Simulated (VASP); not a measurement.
# Hf2ZrS6 (P-31m) in VASP: notebook

The runs below take Hf2ZrS6 through relaxation of cell and atoms, single point, with PBE, r2SCAN.

Program: VASP 6.6.1. These are calculated values, not measurements. Logs are shortened: lines on timing, memory, paths and dates and some standing lists are left out, and cuts for length are marked.

## (1) The cell of the first run

The structure is trigonal, space group P-31m (No. 162). Conventional cell: a = 6.230 Å, b = 6.230 Å, c = 5.886 Å, α = 90.00°, β = 90.00°, γ = 120.00°. Zr (site symmetry -3m) has 6 S at 2.50 Å within 3.3 Å. Hf (site symmetry 32) has 6 S at 2.50 Å within 3.3 Å. Within 3.3 Å of S (site symmetry m) lie 2 Hf at 2.50 Å and 1 Zr at 2.50 Å.

## (2) Relaxation of cell and atoms, PBE

Input file INCAR:

```
SYSTEM = Hf2ZrS6
PREC = Accurate ; ENCUT = 600
EDIFF = 1E-6 ; ISMEAR = 0
SIGMA = 0.1 ; LREAL = .FALSE.
LASPH = .TRUE. ; NELM = 80
ALGO = Normal ; ISIF = 3
LWAVE = .FALSE. ; LCHARG = .FALSE.
GGA = PE ; IBRION = 2
NSW = 90 ; EDIFFG = -0.04
```

Input file KPOINTS:

```
regular mesh
0
G
  3 3 4
  0 0 0
```

Input file POSCAR:

```
Hf2ZrS6
1.0
    6.2298061800      0.0000000000      0.0000000000
   -3.1149030900      5.3951704100      0.0000000000
    0.0000000000      0.0000000000      5.8862571500
Zr Hf S
1 2 6
Direct
    0.0000000000      0.0000000000      0.0000000000
    0.3333333300      0.6666666700      0.0000000000
    0.6666666700      0.3333333300      0.0000000000
    0.6666666700      0.0000000000      0.7620900300
    0.3333333300      0.3333333300      0.7620900300
    0.0000000000      0.6666666700      0.7620900300
    0.3333333300      0.0000000000      0.2379099700
    0.0000000000      0.3333333300      0.2379099700
    0.6666666700      0.6666666700      0.2379099700
```

Potentials or basis: VASP PAW PBE potentials, release 64 (Zr_sv, Hf_pv, S).

The run is started by

```console
> cat potpaw_PBE.64/Zr_sv/POTCAR potpaw_PBE.64/Hf_pv/POTCAR potpaw_PBE.64/S/POTCAR > POTCAR
> mpirun -np 1 vasp_std > vasp.out
```

OUTCAR:

```text
SYSTEM = Hf2ZrS6
   PREC = Accurate
   ENCUT = 600
   EDIFF = 1E-6
   ISMEAR = 0
   LREAL = .FALSE.
   LASPH = .TRUE.
   NELM = 80
   ISIF = 3
   GGA = PE
   IBRION = 2
   NSW = 90
   EDIFFG = -0.04

 ion  position               nearest neighbor table
   1  0.000  0.000  0.000-   5 2.50   6 2.50   8 2.50   9 2.50   4 2.50   7 2.50   2 3.60   3 3.60
                             2 3.60   3 3.60   3 3.60   2 3.60
   2  0.333  0.667  0.000-   7 2.50   6 2.50   4 2.50   8 2.50   5 2.50   9 2.50   3 3.60   1 3.60
                             3 3.60   1 3.60   1 3.60   3 3.60
   3  0.667  0.333  0.000-   4 2.50   8 2.50   7 2.50   6 2.50   9 2.50   5 2.50   2 3.60   1 3.60
                             2 3.60   1 3.60   1 3.60   2 3.60
   4  0.667  0.000  0.762-   3 2.50   1 2.50   2 2.50
   5  0.333  0.333  0.762-   1 2.50   2 2.50   3 2.50
   6  0.000  0.667  0.762-   1 2.50   2 2.50   3 2.50
   7  0.333  0.000  0.238-   2 2.50   1 2.50   3 2.50
   8  0.000  0.333  0.238-   1 2.50   3 2.50   2 2.50
   9  0.667  0.667  0.238-   1 2.50   3 2.50   2 2.50

  LATTYP: Found a hexagonal cell.
 ALAT       =     6.2298061800
 C/A-ratio  =     0.9448539778

  Lattice vectors:

 A1 = (   6.2298061800,   0.0000000000,   0.0000000000)
 A2 = (  -3.1149030900,   5.3951704100,   0.0000000000)
 A3 = (   0.0000000000,   0.0000000000,   5.8862571500)

Analysis of symmetry for initial positions (statically):
=====================================================================
 Subroutine PRICEL returns:
 Original cell was already a primitive cell.

 Routine SETGRP: Setting up the symmetry group for a
 hexagonal supercell.

 Subroutine GETGRP returns: Found 12 space group operations
 (whereof 12 operations were pure point group operations)
 out of a pool of 24 trial point group operations.

The static configuration has the point symmetry D_3d.

Analysis of symmetry for dynamics (positions and initial velocities):
=====================================================================
 Subroutine PRICEL returns:
 Original cell was already a primitive cell.

 Routine SETGRP: Setting up the symmetry group for a
 hexagonal supercell.

 Subroutine GETGRP returns: Found 12 space group operations
 (whereof 12 operations were pure point group operations)
 out of a pool of 24 trial point group operations.

The dynamic configuration has the point symmetry D_3d.

 Subroutine INISYM returns: Found 12 space group operations
 (whereof 12 operations are pure point group operations),
 and found     1 'primitive' translations

----------------------------------------------------------------------------------------

[... 110 lines left out ...]
     AMIX     =   0.40;   BMIX     =  1.00
     AMIX_MAG =   1.60;   BMIX_MAG =  1.00
  volume/ion in A,a.u.               =      21.98       148.35
  Fermi-wavevector in a.u.,A,eV,Ry     =   1.146757  2.167057 17.892371  1.315052
  Thomas-Fermi vector in A             =   2.283440
   LORBIT       =      0    0 simple, 1 ext, 2 COOP (PROOUT), +10 PAW based schemes
   GGA     = PE    functional components
   LHFCALC =     F    Hartree Fock is set to
   AEXX    =    0.0000 exact exchange contribution
   IVDW    =     0    specifies the selected vdW correction
   LEPSILON=     F    determine dielectric tensor
   LRPA    =     F    only Hartree local field effects (RPA)
 conjugate gradient relaxation of ions
 non-spin polarized calculation
 Gauss-broadening in eV      SIGMA  =   0.10
  energy-cutoff  :      600.00
  volume of cell :      197.84
 maximum number of plane-waves:      6618
 NGX is ok and might be reduce to    50

--------------------------------------- Ionic step        1  -------------------------------------------

 number of electron      68.0000005 magnetization

 Free energy of the ion-electron system (eV)
  ---------------------------------------------------
  ext. energy  EPLUGINS =         0.00000000
  ---------------------------------------------------
  free energy    TOTEN  =       -66.95001319 eV

  energy without entropy =      -66.95001319  energy(sigma->0) =      -66.95001319

------------------------ aborting loop because EDIFF is reached ----------------------------------------

  FORCE on cell =-STRESS in cart. coord.  units (eV):
  Direction    XX          YY          ZZ          XY          YZ          ZX
  --------------------------------------------------------------------------------------
  -------------------------------------------------------------------------------------
  Total        8.2935461      8.2935461      8.9476466      0.0000000      0.0000000     -0.0000000
  in kB       67.1632826     67.1632826     72.4603571      0.0000000      0.0000000     -0.0000000
  external PRESSURE =      68.9289741 kB  Pullay stress =       0.0000000 kB
[... 110 lines left out ...]
  FREE ENERGIE OF THE ION-ELECTRON SYSTEM (eV)
  ---------------------------------------------------
  free  energy   TOTEN  =       -67.2262453168 eV

  energy  without entropy=      -67.2262453168  energy(sigma->0) =      -67.22624532

 E-fermi :   3.7234     XC(G=0):  -9.3595

 val. band max:        3.1999524755   @ k =   0.0000   0.0000   0.0000
 cond. band min:       4.4571163323   @ k =   0.3333   0.3333   0.5000
 fundamental gap:      1.2571638568
 Fermi energy:         3.7233959606

 k-point     1 :       0.0000    0.0000    0.0000
  band No.  band energies     occupation
      1     -45.7989      2.00000
      2     -27.4687      2.00000
      3     -27.4687      2.00000
      4     -27.4373      2.00000
      5     -27.4105      2.00000
      6     -27.3865      2.00000
[... 419 lines left out ...]
     39       6.6054      0.00000
     40       6.8157      0.00000

[... ionic steps 4 to 9 ...]

--------------------------------------- Ionic step       10  -------------------------------------------

 number of electron      67.9999994 magnetization

------------------------ aborting loop because EDIFF is reached ----------------------------------------
[... 81 lines left out ...]
--------------------------------------- Ionic step       12  -------------------------------------------

 number of electron      68.0000005 magnetization

 Free energy of the ion-electron system (eV)
  ---------------------------------------------------
  ext. energy  EPLUGINS =         0.00000000
  ---------------------------------------------------
  free energy    TOTEN  =       -67.29097811 eV

  energy without entropy =      -67.29097811  energy(sigma->0) =      -67.29097811

 E-fermi :   3.1253     XC(G=0):  -8.9472

 val. band max:        2.5781035546   @ k =   0.0000   0.0000   0.0000
 cond. band min:       3.8785283312   @ k =   0.3333   0.3333   0.5000
 fundamental gap:      1.3004247766
 Fermi energy:         3.1253284618

 k-point     1 :       0.0000    0.0000    0.0000
  band No.  band energies     occupation
      1     -46.3662      2.00000
      2     -28.0856      2.00000
      3     -28.0856      2.00000
      4     -28.0565      2.00000
      5     -28.0300      2.00000
      6     -28.0041      2.00000
[... 455 lines left out ...]
  FREE ENERGIE OF THE ION-ELECTRON SYSTEM (eV)
  ---------------------------------------------------
  free  energy   TOTEN  =       -67.2909781094 eV

  energy  without entropy=      -67.2909781094  energy(sigma->0) =      -67.29097811

 reached required accuracy - stopping structural energy minimisation
```

Wall time 9.3 min (1 thread of Intel Xeon 6975P-C (Granite Rapids), shared host); peak memory 0.41 GiB.

What came out:

| Item | Value |
| --- | --- |
| Free energy | -67.2910 eV |
| Relaxed volume | 25.07 Å³/atom |
| Relaxed cell | a = 6.326 Å, b = 6.326 Å, c = 6.511 Å, α = 90.00°, β = 90.00°, γ = 120.00° |
| Space group after relaxing (to 0.1 Å) | P-31m (No. 162) |
| Energy gained by relaxing | 37.9 meV/atom |
| Ionic steps | 12 |
| Pressure after relaxing | 0.1 GPa |
| Largest force after relaxing | 0.026 eV/Å |
| Band gap on the k mesh | 1.30 eV (least direct gap 1.89 eV) |

Forces on the atoms (eV/Å):
```
Zr   0.000  0.000  0.000
Hf   0.000  0.000  0.000
Hf   0.000  0.000  0.000
S   -0.024  0.000  0.012
S    0.012  0.020  0.012
S    0.012 -0.020  0.012
S    0.024  0.000 -0.012
S   -0.012  0.020 -0.012
S   -0.012 -0.020 -0.012
```

Step by step:
```
step  energy change (eV)  largest force (eV/Å)  pressure (GPa)  volume (Å³)
   1              0.0000                0.8746            6.89       197.84
   2              0.2161                1.1500           -7.12       226.18
   3             -0.2762                0.1792           -0.09       209.32
   4             -0.2764                0.1709            0.03       209.08
   5             -0.2863                0.1201            0.08       209.49
   6             -0.2943                0.1223            0.17       210.23
   7             -0.2945                0.1331            0.18       210.33
   8             -0.3016                0.1190            0.13       211.59
   9             -0.3180                0.0779            0.03       215.38
  10             -0.3315                0.0588           -0.07       223.04
  11             -0.3390                0.0166            0.04       224.40
  12             -0.3410                0.0263            0.15       225.64
```

Final structure:
```cif
data_structure
_symmetry_space_group_name_H-M 'P 1'
_symmetry_Int_Tables_number 1
_cell_length_a 6.3260
_cell_length_b 6.3260
_cell_length_c 6.5106
_cell_angle_alpha 90.000
_cell_angle_beta 90.000
_cell_angle_gamma 120.000
_cell_volume 225.64
loop_
_atom_site_label
_atom_site_type_symbol
_atom_site_fract_x
_atom_site_fract_y
_atom_site_fract_z
_atom_site_occupancy
Zr1 Zr 0.00000 0.00000 0.00000 1
Hf1 Hf 0.33333 0.66667 0.00000 1
Hf2 Hf 0.66667 0.33333 0.00000 1
S1 S 0.66420 0.00000 0.77750 1
S2 S 0.33580 0.33580 0.77750 1
S3 S 0.00000 0.66420 0.77750 1
S4 S 0.33580 0.00000 0.22250 1
S5 S 0.00000 0.33580 0.22250 1
S6 S 0.66420 0.66420 0.22250 1
```

Levels at points of the mesh, in eV from the valence-band top:
```
           k point  band 31  band 32  band 33  band 34  band 35  band 36  band 37  band 38
(0.00, 0.00, 0.00)    -1.51    -0.33     0.00     0.00     1.91     1.91     2.28     2.75
(0.00, 0.00, 0.50)    -1.71    -1.32    -0.04    -0.04     1.89     1.89     2.39     2.84
```

Caveat: spin-orbit coupling is left out, which moves the levels of the heavy elements; this functional lacks dispersion, which binds layers or chains, so the pressure and a relaxed spacing across them are unreliable. A k mesh can miss the band edges.

## (3) Single point, PBE

This run uses another cell than the first one, of 26.36 Å³/atom.

Input file INCAR:

```
SYSTEM = Hf2ZrS6
  PREC = Accurate
  ENCUT = 520
  EDIFF = 1E-6
  ISMEAR = 0
  SIGMA = 0.02
  LREAL = .FALSE.
  LASPH = .TRUE.
  NELM = 100
  ALGO = Normal
  ISIF = 2
  LWAVE = .FALSE.
  LCHARG = .FALSE.
  GGA = PE
  NBANDS = 44
```

Input file KPOINTS:

```
Automatic mesh
0
G
  6 6 4
  0 0 0
```

Input file POSCAR:

```
Hf2ZrS6
1.0
    6.3442645566      0.0000000000      0.0000000000
   -3.1721322783      5.4942942744      0.0000000000
    0.0000000000      0.0000000000      6.8054941867
Zr Hf S
1 2 6
Direct
    0.0000000000      0.0000000000      0.0000000000
    0.3333333333      0.6666666667      0.0000000000
    0.6666666667      0.3333333333      0.0000000000
    0.6643049178      0.0000000000      0.7873592474
    0.3356950822      0.3356950822      0.7873592474
    0.0000000000      0.6643049178      0.7873592474
    0.3356950822      0.0000000000      0.2126407526
    0.0000000000      0.3356950822      0.2126407526
    0.6643049178      0.6643049178      0.2126407526
```

Potentials or basis: VASP PAW PBE potentials, release 64 (Zr_sv, Hf_pv, S).

The run is started by

```console
> cat potpaw_PBE.64/Zr_sv/POTCAR potpaw_PBE.64/Hf_pv/POTCAR potpaw_PBE.64/S/POTCAR > POTCAR
> mpirun -np 1 vasp_std > vasp.out
```

Wall time 2.6 min (1 thread of Intel Xeon 6975P-C (Granite Rapids), shared host); peak memory 0.48 GiB.

It converged, with:

```yaml
Free_energy: -67.3024 eV
Pressure: -0.3 GPa
Largest_force: 0.053 eV/Å
Band_gap_on_the_k_mesh: 1.20 eV (least direct gap 1.74 eV)
```

Forces on the atoms (eV/Å):
```
Zr   0.000  0.000  0.000
Hf   0.000  0.000  0.000
Hf   0.000  0.000  0.000
S   -0.033  0.000  0.041
S    0.017  0.029  0.041
S    0.017 -0.029  0.041
S    0.033  0.000 -0.041
S   -0.017  0.029 -0.041
S   -0.017 -0.029 -0.041
```

Stress tensor (GPa, compression positive):
```
-0.37  0.00  0.00
 0.00 -0.37  0.00
 0.00  0.00 -0.27
```

Levels at points of the mesh, in eV from the valence-band top:
```
           k point  band 32  band 33  band 34  band 35  band 36  band 37
(0.00, 0.00, 0.00)    -0.44     0.00     0.00     1.92     1.92     2.30
(0.50, 0.00, 0.00)    -1.03    -0.46    -0.43     1.30     2.12     2.40
(0.00, 0.00, 0.50)    -1.17    -0.02    -0.02     1.91     1.91     2.38
(0.50, 0.00, 0.50)    -0.98    -0.60    -0.56     1.20     2.20     2.32
```

Caveat: spin-orbit coupling is left out, which moves the levels of the heavy elements; this functional lacks dispersion, which binds layers or chains, so the pressure and a relaxed spacing across them are unreliable. A k mesh can miss the band edges.

## (4) Single point, r2SCAN

This run uses another cell than the first one, of 26.36 Å³/atom.

POSCAR is that of step 3.

Input file INCAR.step1:

```
SYSTEM = Hf2ZrS6
PREC = Accurate ; ENCUT = 520
ISMEAR = 0 ; SIGMA = 0.02
LREAL = .FALSE. ; LASPH = .TRUE.
NELM = 100 ; NBANDS = 44
GGA = PE ; ALGO = Normal
EDIFF = 1E-4 ; LWAVE = .TRUE.
LCHARG = .FALSE.
```

Input file INCAR.step2:

```
SYSTEM = Hf2ZrS6
PREC = Accurate ; ENCUT = 520
EDIFF = 1E-6 ; ISMEAR = 0
SIGMA = 0.02 ; LREAL = .FALSE.
LASPH = .TRUE. ; NELM = 100
ALGO = Normal ; ISIF = 2
LWAVE = .FALSE. ; LCHARG = .FALSE.
METAGGA = R2SCAN ; LMIXTAU = .TRUE.
NBANDS = 44 ; ISTART = 1
```

KPOINTS is that of step 3.

The run is started by

```console
> cat potpaw_PBE.64/Zr_sv/POTCAR potpaw_PBE.64/Hf_pv/POTCAR potpaw_PBE.64/S/POTCAR > POTCAR
> cp INCAR.step1 INCAR
> mpirun -np 1 vasp_std > vasp.out
> cp INCAR.step2 INCAR
> mpirun -np 1 vasp_std > vasp.out
```

It took 19 min on 1 thread of Intel Xeon 8481C, shared host; peak memory 0.51 GiB.

The run converged. Its results:

- Free energy: -177.3632 eV
- Pressure: -1.3 GPa
- Largest force: 0.213 eV/Å
- Band gap on the k mesh: 1.55 eV (least direct gap 2.07 eV)

Forces on the atoms (eV/Å):
```
Zr   0.000  0.000  0.000
Hf   0.000  0.000  0.000
Hf   0.000  0.000  0.000
S   -0.082  0.000  0.196
S    0.041  0.071  0.196
S    0.041 -0.071  0.196
S    0.082  0.000 -0.196
S   -0.041  0.071 -0.196
S   -0.041 -0.071 -0.196
```

Stress tensor (GPa, compression positive):
```
-1.04  0.00  0.00
 0.00 -1.04  0.00
 0.00  0.00 -1.69
```

Levels at points of the mesh, in eV from the valence-band top:
```
           k point  band 30  band 31  band 32  band 33  band 34  band 35  band 36  band 37  band 38  band 39
(0.00, 0.00, 0.00)    -1.74    -1.56    -0.44     0.00     0.00     2.26     2.26     2.68     3.16     3.25
(0.50, 0.00, 0.00)    -1.51    -1.40    -1.08    -0.46    -0.42     1.65     2.49     2.78     2.83     3.19
(0.00, 0.00, 0.50)    -1.77    -1.68    -1.18    -0.02    -0.02     2.25     2.25     2.77     3.22     3.47
(0.50, 0.00, 0.50)    -1.52    -1.08    -1.03    -0.61    -0.56     1.55     2.57     2.66     2.88     3.00
```

Caveat: the PAW data sets were made with another functional, which shifts forces and pressure a little; spin-orbit coupling is left out, which moves the levels of the heavy elements.

## (5) The runs side by side

| task | level | cell | k mesh | cutoff (eV) | smearing | gap on the mesh (eV) | pressure (GPa) | largest force (eV/Å) |
| --- | --- | --- | --- | --- | --- | --- | --- | --- |
| relaxation of cell and atoms | PBE | relaxed from a = 6.230, b = 6.230, c = 5.886 Å, angles 90.0, 90.0, 120.0°, 9 atoms, atomic positions A | 3 × 3 × 4 | 600 | gaussian 0.1 eV | 1.30 | 0.1 | 0.03 |
| single point | PBE | a = 6.344, b = 6.344, c = 6.805 Å, angles 90.0, 90.0, 120.0°, 9 atoms, atomic positions B | 6 × 6 × 4 | 520 | gaussian 0.02 eV | 1.20 | -0.3 | 0.05 |
| single point | r2SCAN | a = 6.344, b = 6.344, c = 6.805 Å, angles 90.0, 90.0, 120.0°, 9 atoms, atomic positions B | 6 × 6 × 4 | 520 | gaussian 0.02 eV | 1.55 | -1.3 | 0.21 |

Alike in all rows: potentials or basis VASP PAW PBE potentials, release 64 (Zr_sv, Hf_pv, S); no spin polarisation.

Caveats: spin-orbit coupling is left out, which moves the levels of the heavy elements; this functional lacks dispersion, which binds layers or chains, so the pressure and a relaxed spacing across them are unreliable (at least some runs); the PAW data sets were made with another functional, which shifts forces and pressure a little (at least some runs).

Total energies depend on the potentials used, so only differences within one code and one set of settings carry meaning.
